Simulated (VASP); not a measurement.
# Pb (Fm-3m) in VASP: single point with PBEsol

Aim: the single point of Pb with PBEsol.

All numbers are computed with VASP 6.6.1; they aren't measurements. Logs are shortened: lines on timing, memory, paths and dates and some standing lists are left out, and cuts for length are marked.

## (1) The cell of the first run

It takes space group Fm-3m (No. 225, cubic). The conventional cell has a = 7.726 Å, b = 7.726 Å, c = 7.726 Å, α = 90.00°, β = 90.00°, γ = 90.00°. Pb (site symmetry -43m) has 10 Pb at 3.35 to 3.86 Å within 4.4 Å. Pb (site symmetry m-3m) has 8 Pb at 3.35 Å within 4.4 Å.

## (2) Single point, PBEsol

INCAR reads:

```
SYSTEM = Pb
ALGO = Normal
EDIFF = 1E-6
ENCUT = 500
GGA = PS
GGA_COMPAT = .FALSE.
ISIF = 2
ISMEAR = 1
LASPH = .TRUE.
LCHARG = .FALSE.
LREAL = .FALSE.
LWAVE = .FALSE.
NBANDS = 28
NELM = 120
PREC = Accurate
SIGMA = 0.1
```

KPOINTS reads:

```
k-points
0
G
  5 5 5
  0 0 0
```

POSCAR reads:

```
Pb
1.0
    0.0000000000      3.8630480000      3.8630480000
    3.8630480000      0.0000000000      3.8630480000
    3.8630480000      3.8630480000      0.0000000000
Pb
3
Direct
    0.2500000000      0.2500000000      0.2500000000
    0.7500000000      0.7500000000      0.7500000000
    0.5000000000      0.5000000000      0.5000000000
```

Potentials or basis: VASP PAW PBE potentials, release 64 (Pb_d).

Command:

```console
$ cat potpaw_PBE.64/Pb_d/POTCAR > POTCAR
$ mpirun -np 1 vasp_std > vasp.out
```

OUTCAR:

```text
SYSTEM = Pb
   EDIFF = 1E-6
   ENCUT = 500
   GGA = PS
   ISIF = 2
   ISMEAR = 1
   LASPH = .TRUE.
   LREAL = .FALSE.
   NELM = 120
   PREC = Accurate

 ion  position               nearest neighbor table
   1  0.250  0.250  0.250-   3 3.35   3 3.35   3 3.35   3 3.35   2 3.86   2 3.86   2 3.86   2 3.86
                             2 3.86   2 3.86
   2  0.750  0.750  0.750-   3 3.35   3 3.35   3 3.35   3 3.35   1 3.86   1 3.86   1 3.86   1 3.86
                             1 3.86   1 3.86
   3  0.500  0.500  0.500-   1 3.35   1 3.35   1 3.35   1 3.35   2 3.35   2 3.35   2 3.35   2 3.35

  LATTYP: Found a face centered cubic cell.
 ALAT       =     7.7260960000

  Lattice vectors:

 A1 = (   0.0000000000,   3.8630480000,   3.8630480000)
 A2 = (   3.8630480000,   0.0000000000,   3.8630480000)
 A3 = (   3.8630480000,   3.8630480000,   0.0000000000)

Analysis of symmetry for initial positions (statically):
=====================================================================
 Subroutine PRICEL returns:
 Original cell was already a primitive cell.

 Routine SETGRP: Setting up the symmetry group for a
 face centered cubic supercell.

 Subroutine GETGRP returns: Found 48 space group operations
 (whereof 48 operations were pure point group operations)
 out of a pool of 48 trial point group operations.

The static configuration has the point symmetry O_h .

Analysis of symmetry for dynamics (positions and initial velocities):
=====================================================================
 Subroutine PRICEL returns:
 Original cell was already a primitive cell.

 Routine SETGRP: Setting up the symmetry group for a
 face centered cubic supercell.

 Subroutine GETGRP returns: Found 48 space group operations
 (whereof 48 operations were pure point group operations)
 out of a pool of 48 trial point group operations.

The dynamic configuration has the point symmetry O_h .

 Subroutine INISYM returns: Found 48 space group operations
 (whereof 48 operations are pure point group operations),
 and found     1 'primitive' translations

----------------------------------------------------------------------------------------

                                     Primitive cell

  volume of cell :     115.2976

  direct lattice vectors                    reciprocal lattice vectors
     0.000000000  3.863048000  3.863048000    -0.129431475  0.129431475  0.129431475
     3.863048000  0.000000000  3.863048000     0.129431475 -0.129431475  0.129431475
     3.863048000  3.863048000  0.000000000     0.129431475  0.129431475 -0.129431475

  length of vectors
     5.463174874  5.463174874  5.463174874     0.224181891  0.224181891  0.224181891

  position of ions in fractional coordinates (direct lattice)
     0.250000000  0.250000000  0.250000000
     0.750000000  0.750000000  0.750000000
     0.500000000  0.500000000  0.500000000

  ion indices of the primitive-cell ions
   primitive index   ion index
                 1           1
                 2           2
                 3           3

----------------------------------------------------------------------------------------

 KPOINTS: k-points

Automatic generation of k-mesh.
 Grid dimensions read from file:
 generate k-points for:    5    5    5

 Generating k-lattice:

  Cartesian coordinates                     Fractional coordinates (reciprocal lattice)
    -0.025886295  0.025886295  0.025886295     0.200000000  0.000000000  0.000000000
     0.025886295 -0.025886295  0.025886295     0.000000000  0.200000000  0.000000000
     0.025886295  0.025886295 -0.025886295     0.000000000  0.000000000  0.200000000

  Length of vectors
     0.044836378  0.044836378  0.044836378

  Shift w.r.t. Gamma in fractional coordinates (k-lattice)
     0.000000000  0.000000000  0.000000000

 Subroutine IBZKPT returns following result:
 ===========================================

 Found     10 irreducible k-points:

 Following reciprocal coordinates:
            Coordinates               Weight
  0.000000  0.000000  0.000000      1.000000
  0.200000  0.000000  0.000000      8.000000
  0.400000  0.000000  0.000000      8.000000
  0.200000  0.200000  0.000000      6.000000
  0.400000  0.200000  0.000000     24.000000
 -0.400000  0.200000  0.000000     24.000000
 -0.200000  0.200000  0.000000     12.000000
  0.400000  0.400000  0.000000      6.000000
 -0.400000  0.400000  0.000000     12.000000
 -0.400000  0.400000  0.200000     24.000000
   k-points           NKPTS =     10   k-points in BZ     NKDIM =     10   number of bands    NBANDS=     28
   number of dos      NEDOS =    301   number of ions     NIONS =      3
   total plane-waves  NPLWV =  64000
   dimension x,y,z NGX =    40 NGY =   40 NGZ =   40
   dimension x,y,z NGXF=    80 NGYF=   80 NGZF=   80
   ions per type =               3
   NGX,Y,Z   is equivalent  to a cutoff of  12.17, 12.17, 12.17 a.u.
   NGXF,Y,Z  is equivalent  to a cutoff of  24.34, 24.34, 24.34 a.u.
 SYSTEM =  Pb
   PREC   = accura    normal or accurate (medium, high low for compatibility)
   ISTART =      0    job   : 0-new  1-cont  2-samecut
   ICHARG =      2    charge: 1-file 2-atom 10-const
   ISPIN  =      1    spin polarized calculation?
   LNONCOLLINEAR =      F non collinear calculations
   LSORBIT =      F    spin-orbit coupling
   LASPH  =      T    aspherical Exc in radial PAW
   ENCUT  =  500.0 eV  36.75 Ry    6.06 a.u.   9.96  9.96  9.96*2*pi/ulx,y,z
   NELM   =    120;   NELMIN=  2; NELMDL= -5     # of ELM steps
   EDIFF  = 0.1E-05   stopping-criterion for ELM
   LREAL  =      F    real-space projection
   EDIFFG = 0.1E-04   stopping-criterion for IOM
   NSW    =      0    number of steps for IOM
   IBRION =     -1    ionic relax: 0-MD 1-quasi-New 2-CG
   NFREE  =      0    steps in history (QN), initial steepest desc. (CG)
   ISIF   =      2    stress and relaxation
   ISYM   =      2    0-nonsym 1-usesym 2-fastsym
   POTIM  = 0.5000    time-step for ionic-motion
   TEBEG  =    0.0;   TEEND  =   0.0 temperature during run
   PSTRESS=    0.0 pullay stress
   NELECT =      42.0000    total number of electrons
   NUPDOWN=      -1.0000    fix difference up-down
   EMIN   =  10.00;   EMAX   =-10.00  energy-range for DOS
   EFERMI =   0.00;   METHOD = LEGACY
   ISMEAR =     1;   SIGMA  =   0.10  broadening in eV -4-tet -1-fermi 0-gaus
   EFERMI_NEDOS =   21; number of points for ismear=-14 and -15
   IALGO  =     38    algorithm
   IMIX   =      4    mixing-type and parameters
     AMIX     =   0.40;   BMIX     =  1.00
     AMIX_MAG =   1.60;   BMIX_MAG =  1.00
  volume/ion in A,a.u.               =      38.43       259.36
  Fermi-wavevector in a.u.,A,eV,Ry     =   1.169188  2.209446 18.599184  1.367001
  Thomas-Fermi vector in A             =   2.305665
   LORBIT       =      0    0 simple, 1 ext, 2 COOP (PROOUT), +10 PAW based schemes
   GGA     = PS    functional components
   LHFCALC =     F    Hartree Fock is set to
   AEXX    =    0.0000 exact exchange contribution
   IVDW    =     0    specifies the selected vdW correction
   LEPSILON=     F    determine dielectric tensor
   LRPA    =     F    only Hartree local field effects (RPA)
 non-spin polarized calculation
 Methfessel and Paxton  Order N= 1 SIGMA  =   0.10
  energy-cutoff  :      500.00
  volume of cell :      115.30
 maximum number of plane-waves:      2945
   NGX = 19   NGY = 19   NGZ = 19

 number of electron      41.9999982 magnetization

 Free energy of the ion-electron system (eV)
  ---------------------------------------------------
  ext. energy  EPLUGINS =         0.00000000
  ---------------------------------------------------
  free energy    TOTEN  =       -11.44942205 eV

  energy without entropy =      -11.44952612  energy(sigma->0) =      -11.44945674

 E-fermi :   4.6248     XC(G=0):  -9.0653

 val. band max:        4.5012814109   @ k =  -0.4000   0.4000   0.0000
 cond. band min:       4.6345388711   @ k =   0.2000   0.2000   0.0000
 fundamental gap:      0.1332574602
 Fermi energy:         4.6247915577

 k-point     1 :       0.0000    0.0000    0.0000
  band No.  band energies     occupation
      1     -12.3268      2.00000
      2     -12.3268      2.00000
      3     -12.2613      2.00000
      4     -12.2613      2.00000
      5     -12.2613      2.00000
      6     -12.2500      2.00000
[... 20 lines left out ...]
     27       7.8021      0.00000
     28       9.6588      0.00000

 k-point     2 :       0.2000    0.0000    0.0000
  band No.  band energies     occupation
      1     -12.3056      2.00000
      2     -12.3056      2.00000
      3     -12.2889      2.00000
      4     -12.2789      2.00000
      5     -12.2789      2.00000
      6     -12.2376      2.00000
[... 20 lines left out ...]
     27       7.7775      0.00000
     28      11.1891      0.00000

 k-point     3 :       0.4000    0.0000    0.0000
  band No.  band energies     occupation
      1     -12.2963      2.00000
      2     -12.2963      2.00000
      3     -12.2822      2.00000
      4     -12.2537      2.00000
      5     -12.2537      2.00000
      6     -12.2286      2.00000
[... 20 lines left out ...]
     27       9.4596      0.00000
     28      11.0820      0.00000

 k-point     4 :       0.2000    0.2000    0.0000
  band No.  band energies     occupation
      1     -12.3150      2.00000
      2     -12.2943      2.00000
      3     -12.2943      2.00000
      4     -12.2888      2.00000
      5     -12.2669      2.00000
      6     -12.2370      2.00000
[... 144 lines left out ...]
     27       9.7183      0.00000
     28      10.7714      0.00000

 k-point     9 :      -0.4000    0.4000    0.0000
  band No.  band energies     occupation
      1     -12.3082      2.00000
      2     -12.2949      2.00000
      3     -12.2799      2.00000
      4     -12.2759      2.00000
      5     -12.2723      2.00000
      6     -12.2373      2.00000
[... 20 lines left out ...]
     27       9.5833      0.00000
     28      11.1844      0.00000

 k-point    10 :      -0.4000    0.4000    0.2000
  band No.  band energies     occupation
      1     -12.3012      2.00000
      2     -12.2979      2.00000
      3     -12.2753      2.00000
      4     -12.2696      2.00000
      5     -12.2616      2.00000
      6     -12.2421      2.00000
[... 20 lines left out ...]
     27      10.1187      0.00000
     28      11.0774      0.00000

------------------------ aborting loop because EDIFF is reached ----------------------------------------

  FORCE on cell =-STRESS in cart. coord.  units (eV):
  Direction    XX          YY          ZZ          XY          YZ          ZX
  --------------------------------------------------------------------------------------
  -------------------------------------------------------------------------------------
  Total       -2.0897181     -2.0897181     -2.0897181      0.0000000     -0.0000000     -0.0000000
  in kB      -29.0387534    -29.0387534    -29.0387534      0.0000000     -0.0000000     -0.0000000
  external PRESSURE =     -29.0387534 kB  Pullay stress =       0.0000000 kB

 VOLUME and BASIS-vectors are now :
 -----------------------------------------------------------------------------
  energy-cutoff  :      500.00
  volume of cell :      115.30
      direct lattice vectors                 reciprocal lattice vectors
     0.000000000  3.863048000  3.863048000    -0.129431475  0.129431475  0.129431475
     3.863048000  0.000000000  3.863048000     0.129431475 -0.129431475  0.129431475
     3.863048000  3.863048000  0.000000000     0.129431475  0.129431475 -0.129431475

 POSITION                                       TOTAL-FORCE (eV/Angst)
 -----------------------------------------------------------------------------------
      1.93152      1.93152      1.93152         0.000000      0.000000     -0.000000
      5.79457      5.79457      5.79457        -0.000000     -0.000000      0.000000
      3.86305      3.86305      3.86305         0.000000      0.000000      0.000000
 -----------------------------------------------------------------------------------
    total drift:                               -0.000000     -0.000000      0.000000

  FREE ENERGIE OF THE ION-ELECTRON SYSTEM (eV)
  ---------------------------------------------------
  free  energy   TOTEN  =       -11.4494220474 eV

  energy  without entropy=      -11.4495261232  energy(sigma->0) =      -11.44945674
```

Wall time 30 s (1 thread of AMD EPYC 7R43 (Zen 3), shared host); peak memory 0.2 GiB.

What came out:

* Free energy: -11.4494 eV
* Pressure: -2.9 GPa
* Band gap on the k mesh: zero (bands 21 and 22 overlap by 0.17 eV)

Levels at points of the mesh, in eV from the Fermi level:
```
           k point  band 17  band 18  band 19  band 20  band 21  band 22  band 23  band 24  band 25  band 26
(0.00, 0.00, 0.00)    -6.80    -5.35    -0.44    -0.44    -0.44    -0.16    -0.16    -0.16     3.18     3.18
```

Caveat: the PAW data sets were made with another functional, which shifts forces and pressure a little; spin-orbit coupling is left out, which moves the levels of the heavy elements.

The gap in the log of VASP goes by the Fermi energy; the results here count the filled bands.